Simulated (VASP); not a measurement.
# InGaP2 (P-4m2) in VASP: a series of runs, part 2 of 2

VASP 6.6.1. The steps go on from the part before.

### Step 3. G0W0 quasiparticle levels, PBE

File POSCAR:

```
InGaP2
1.0
    4.0043302174      0.0000000000      0.0000000000
    0.0000000000      4.0043302174      0.0000000000
    0.0000000000      0.0000000000      5.7125965233
Ga P In
1 2 1
Direct
    0.0000000000      0.0000000000      0.0000000000
    0.0000000000      0.5000000000      0.2286480184
    0.5000000000      0.0000000000      0.7713519816
    0.5000000000      0.5000000000      0.5000000000
```

File INCAR.step1:

```
SYSTEM = InGaP2
ALGO = Normal
EDIFF = 1E-8
ENCUT = 500
GGA = PE
ISMEAR = 0
LASPH = .TRUE.
LCHARG = .FALSE.
LREAL = .FALSE.
LWAVE = .TRUE.
NELM = 100
PREC = Accurate
SIGMA = 0.01
```

File INCAR.step2:

```
SYSTEM = InGaP2
ALGO = Exact
EDIFF = 1E-8
ENCUT = 500
GGA = PE
ISMEAR = 0
ISTART = 1
LASPH = .TRUE.
LCHARG = .FALSE.
LOPTICS = .TRUE.
LREAL = .FALSE.
LWAVE = .TRUE.
NBANDS = 520
NELM = 1
PREC = Accurate
SIGMA = 0.01
```

File INCAR.step3:

```
SYSTEM = InGaP2
ALGO = EVGW0
EDIFF = 1E-8
ENCUT = 500
ENCUTGW = 180.0
GGA = PE
ISMEAR = 0
ISTART = 1
LASPH = .TRUE.
LCHARG = .FALSE.
LREAL = .FALSE.
LWAVE = .FALSE.
NBANDS = 520
NBANDSGW = 26
NELMGW = 1
NOMEGA = 48
PREC = Accurate
PRECFOCK = Fast
SIGMA = 0.01
```

File KPOINTS:

```
k-points
0
G
  4 4 4
  0 0 0
```

Potentials or basis: VASP PAW PBE potentials, release 64 (Ga_d_GW, P_GW, In_d_GW).

Run with:

```console
cat potpaw_PBE.64/Ga_d_GW/POTCAR potpaw_PBE.64/P_GW/POTCAR potpaw_PBE.64/In_d_GW/POTCAR > POTCAR
cp INCAR.step1 INCAR
mpirun -np 1 vasp_std > vasp.out
cp INCAR.step2 INCAR
mpirun -np 1 vasp_std > vasp.out
cp INCAR.step3 INCAR
mpirun -np 1 vasp_std > vasp.out
```

OUTCAR:

```text
SYSTEM = InGaP2
   EDIFF = 1E-8
   ENCUT = 500
   ENCUTGW = 180.0
   GGA = PE
   ISMEAR = 0
   ISTART = 1
   LASPH = .TRUE.
   LREAL = .FALSE.
   NELMGW = 1
   PREC = Accurate
   PRECFOCK = Fast

 ion  position               nearest neighbor table
   1  0.000  0.000  0.000-   2 2.39   3 2.39   2 2.39   3 2.39
   2  0.000  0.500  0.229-   1 2.39   1 2.39   4 2.53   4 2.53
   3  0.500  0.000  0.771-   1 2.39   1 2.39   4 2.53   4 2.53
   4  0.500  0.500  0.500-   2 2.53   3 2.53   3 2.53   2 2.53

  LATTYP: Found a simple tetragonal cell.
 ALAT       =     4.0043302174
 C/A-ratio  =     1.4266047536

  Lattice vectors:

 A1 = (   4.0043302174,   0.0000000000,   0.0000000000)
 A2 = (   0.0000000000,   4.0043302174,   0.0000000000)
 A3 = (   0.0000000000,   0.0000000000,   5.7125965233)

Analysis of symmetry for initial positions (statically):
=====================================================================
 Subroutine PRICEL returns:
 Original cell was already a primitive cell.

 Routine SETGRP: Setting up the symmetry group for a
 simple tetragonal supercell.

 Subroutine GETGRP returns: Found  8 space group operations
 (whereof  8 operations were pure point group operations)
 out of a pool of 16 trial point group operations.

The static configuration has the point symmetry D_2d.

Analysis of symmetry for dynamics (positions and initial velocities):
=====================================================================
 Subroutine PRICEL returns:
 Original cell was already a primitive cell.

 Routine SETGRP: Setting up the symmetry group for a
 simple tetragonal supercell.

 Subroutine GETGRP returns: Found  8 space group operations
 (whereof  8 operations were pure point group operations)
 out of a pool of 16 trial point group operations.

The dynamic configuration has the point symmetry D_2d.

 Subroutine INISYM returns: Found  8 space group operations
 (whereof  8 operations are pure point group operations),
 and found     1 'primitive' translations

----------------------------------------------------------------------------------------

                                     Primitive cell

  volume of cell :      91.5995

  direct lattice vectors                    reciprocal lattice vectors
     4.004330217  0.000000000  0.000000000     0.249729654  0.000000000  0.000000000
     0.000000000  4.004330217  0.000000000     0.000000000  0.249729654  0.000000000
     0.000000000  0.000000000  5.712596523     0.000000000  0.000000000  0.175051747

  length of vectors
     4.004330217  4.004330217  5.712596523     0.249729654  0.249729654  0.175051747

  position of ions in fractional coordinates (direct lattice)
     0.000000000  0.000000000  0.000000000
     0.000000000  0.500000000  0.228648018
     0.500000000  0.000000000  0.771351982
     0.500000000  0.500000000  0.500000000

  ion indices of the primitive-cell ions
   primitive index   ion index
                 1           1
                 2           2
                 3           3
                 4           4

----------------------------------------------------------------------------------------

 KPOINTS: k-points

Automatic generation of k-mesh.
 Grid dimensions read from file:
 generate k-points for:    4    4    4

 Generating k-lattice:

  Cartesian coordinates                     Fractional coordinates (reciprocal lattice)
     0.062432414  0.000000000  0.000000000     0.250000000  0.000000000  0.000000000
     0.000000000  0.062432414  0.000000000     0.000000000  0.250000000  0.000000000
     0.000000000  0.000000000  0.043762937     0.000000000  0.000000000  0.250000000

  Length of vectors
     0.062432414  0.062432414  0.043762937

  Shift w.r.t. Gamma in fractional coordinates (k-lattice)
     0.000000000  0.000000000  0.000000000

 Subroutine IBZKPT returns following result:
 ===========================================

 Found     18 irreducible k-points:

 Following reciprocal coordinates:
            Coordinates               Weight
  0.000000  0.000000  0.000000      1.000000
  0.250000  0.000000  0.000000      4.000000
  0.500000  0.000000  0.000000      2.000000
  0.250000  0.250000  0.000000      4.000000
  0.500000  0.250000  0.000000      4.000000
  0.500000  0.500000  0.000000      1.000000
[... 10 lines left out ...]
  0.500000  0.250000  0.500000      4.000000
  0.500000  0.500000  0.500000      1.000000
   k-points           NKPTS =     18   k-points in BZ     NKDIM =     64   number of bands    NBANDS=    520
   number of dos      NEDOS =    301   number of ions     NIONS =      4
   total plane-waves  NPLWV =  37800
   dimension x,y,z NGX =    30 NGY =   30 NGZ =   42
   dimension x,y,z NGXF=    60 NGYF=   60 NGZF=   84
   ions per type =               1   2   1
   NGX,Y,Z   is equivalent  to a cutoff of  12.45, 12.45, 12.22 a.u.
   NGXF,Y,Z  is equivalent  to a cutoff of  24.91, 24.91, 24.45 a.u.
 SYSTEM =  InGaP2
   PREC   = accura    normal or accurate (medium, high low for compatibility)
   ISTART =      1    job   : 0-new  1-cont  2-samecut
   ICHARG =      0    charge: 1-file 2-atom 10-const
   ISPIN  =      1    spin polarized calculation?
   LNONCOLLINEAR =      F non collinear calculations
   LSORBIT =      F    spin-orbit coupling
   LASPH  =      T    aspherical Exc in radial PAW
   ENCUT  =  500.0 eV  36.75 Ry    6.06 a.u.   7.30  7.30 10.42*2*pi/ulx,y,z
   NELM   =     60;   NELMIN=  2; NELMDL=  0     # of ELM steps
   EDIFF  = 0.1E-07   stopping-criterion for ELM
   LREAL  =      F    real-space projection
   EDIFFG = 0.1E-06   stopping-criterion for IOM
   NSW    =      0    number of steps for IOM
   IBRION =     -1    ionic relax: 0-MD 1-quasi-New 2-CG
   NFREE  =      0    steps in history (QN), initial steepest desc. (CG)
   ISIF   =      0    stress and relaxation
   ISYM   =      3    0-nonsym 1-usesym 2-fastsym
   POTIM  = 0.5000    time-step for ionic-motion
   TEBEG  =    0.0;   TEEND  =   0.0 temperature during run
   PSTRESS=    0.0 pullay stress
   NELECT =      36.0000    total number of electrons
   NUPDOWN=      -1.0000    fix difference up-down
   EMIN   =  10.00;   EMAX   =-10.00  energy-range for DOS
   EFERMI =   0.00;   METHOD = LEGACY
   ISMEAR =     0;   SIGMA  =   0.01  broadening in eV -4-tet -1-fermi 0-gaus
   EFERMI_NEDOS =   21; number of points for ismear=-14 and -15
   IALGO  =     38    algorithm
   IMIX   =      4    mixing-type and parameters
     AMIX     =   0.40;   BMIX     =  1.00
     AMIX_MAG =   1.60;   BMIX_MAG =  1.00
  volume/ion in A,a.u.               =      22.90       154.54
  Fermi-wavevector in a.u.,A,eV,Ry     =   1.199162  2.266088 19.565038  1.437990
  Thomas-Fermi vector in A             =   2.335032
   LORBIT       =      0    0 simple, 1 ext, 2 COOP (PROOUT), +10 PAW based schemes
   GGA     = PE    functional components
   LHFCALC =     T    Hartree Fock is set to
   PRECFOCK=fast      Normal, Fast or Accurate (Low or Medium for compatibility)
   ENCUT4O =  -1.0   cutoff for four orbital integrals eV
   NKREDX  =     1    reduce k-point grid by
   NKREDY  =     1    reduce k-point grid by
   NKREDZ  =     1    reduce k-point grid by
   AEXX    =    1.0000 exact exchange contribution
   HFSCREEN=    0.0000 screening length (either q_TF or 0.3 A-1)
   HFSCREENC=   0.0000 screening length for correlation (either q_TF or 0.3 A-1)
   ENCUTFOCK=  -1.0 apply spherical cutoff to Coloumb kernel
   IVDW    =     0    specifies the selected vdW correction
   LEPSILON=     F    determine dielectric tensor
   LRPA    =     F    only Hartree local field effects (RPA)
   LRPAFORCE           =     F    calculate RPA forces
   ENCUTGW             = 180.0    cutoff for response function in eV
   ENCUTGWSOFT         = 144.0    soft cutoff for Coulomb kernel in GW response function in eV
   ENCUTLF             =  -1.0    cutoff for local field effects
   NELMGW              =     1    number of iterations in solving QP/BSE equation
   NELMHF              =     1    number of iterations in the inner HF iteration
   NKREDLFX            =     1    NKREDLFY  =   1   NKREDLFZ  =   1
 non-spin polarized calculation
 Gauss-broadening in eV      SIGMA  =   0.01
  energy-cutoff  :      500.00
  volume of cell :       91.60
 maximum number of plane-waves:      2357
 NGX is ok and might be reduce to    30
  NGX = 16; NGY = 16; NGZ = 24
   NGX = 15   NGY = 15   NGZ = 21
 maximum number of plane-waves:       516

 QP shifts <psi_nk| G(iteration)W_0 |psi_nk>: iteration 1
 for sc-GW calculations column KS-energies equals QP-energies in previous step
 and V_xc(KS)=  KS-energies - (<T + V_ion + V_H > + <T+V_H+V_ion>^1  + <V_x>^1)

 k-point   1 :       0.0000    0.0000    0.0000
  band No.  KS-energies  QP-energies   sigma(KS)   V_xc(KS)     V^pw_x(r,r')   Z            occupation Imag(sigma)

      1     -10.5991     -12.7095     -24.4559     -21.2829     -34.3423       0.6651       2.0000       0.1168
      2     -10.5253     -12.7298     -24.9912     -21.7062     -35.0323       0.6711       2.0000       0.0948
      3     -10.5253     -12.7298     -24.9912     -21.7062     -35.0323       0.6711       2.0000       0.0948
      4     -10.4872     -12.6807     -25.0388     -21.7497     -35.0545       0.6669       2.0000       0.0671
      5     -10.4364     -12.6649     -25.1212     -21.8182     -35.1815       0.6747       2.0000       0.0664
      6     -10.2319     -12.4004     -19.8064     -16.6852     -25.5744       0.6948       2.0000      -0.1896
[... 18 lines left out ...]
     25      12.5426      12.4362      -8.5608      -8.4203      -3.0240       0.7575       0.0000      -0.3149
     26      13.2755      13.3388     -10.1318     -10.2176      -4.5183       0.7377       0.0000      -0.3153
[... 484 lines left out ...]
      1     -10.5835     -12.7184     -24.5136     -21.3124     -34.3909       0.6669       2.0000       0.1116
      2     -10.5835     -12.7184     -24.5136     -21.3124     -34.3909       0.6669       2.0000       0.1116
      3     -10.4871     -12.6827     -25.0543     -21.7945     -35.1363       0.6736       2.0000       0.0966
      4     -10.4648     -12.6873     -25.1077     -21.8174     -35.1485       0.6755       2.0000       0.0632
      5     -10.4585     -12.6561     -25.0480     -21.7564     -35.0964       0.6676       2.0000       0.0693
      6     -10.1847     -12.3515     -19.8717     -16.7554     -25.6854       0.6953       2.0000      -0.1818
[... 18 lines left out ...]
     25      10.1309      10.0244      -9.1260      -8.9854      -4.3727       0.7572       0.0000      -0.1870
     26      10.2179      10.1806      -9.7286      -9.6791      -4.8580       0.7537       0.0000      -0.1859
```

Run time: 2 h. Hardware: 1 thread of Intel Xeon Platinum 8488C (Sapphire Rapids), shared host; peak memory 2.4 GiB.

Results:

```yaml
Quasiparticle_gap: 1.63 eV
Least_direct_quasiparticle_gap: 1.63 eV
Band_gap_of_the_starting_levels_on_the_mesh: 0.91 eV
Least_direct_gap_of_the_starting_levels_on_the_mesh: 0.91 eV
```

Caveat: the k points lie up to 0.39 Å⁻¹ apart; bands, screening cutoff and mesh are small and nothing is extrapolated, so the quasiparticle values aren't converged; spin-orbit coupling is left out, which moves the levels of the heavy elements.
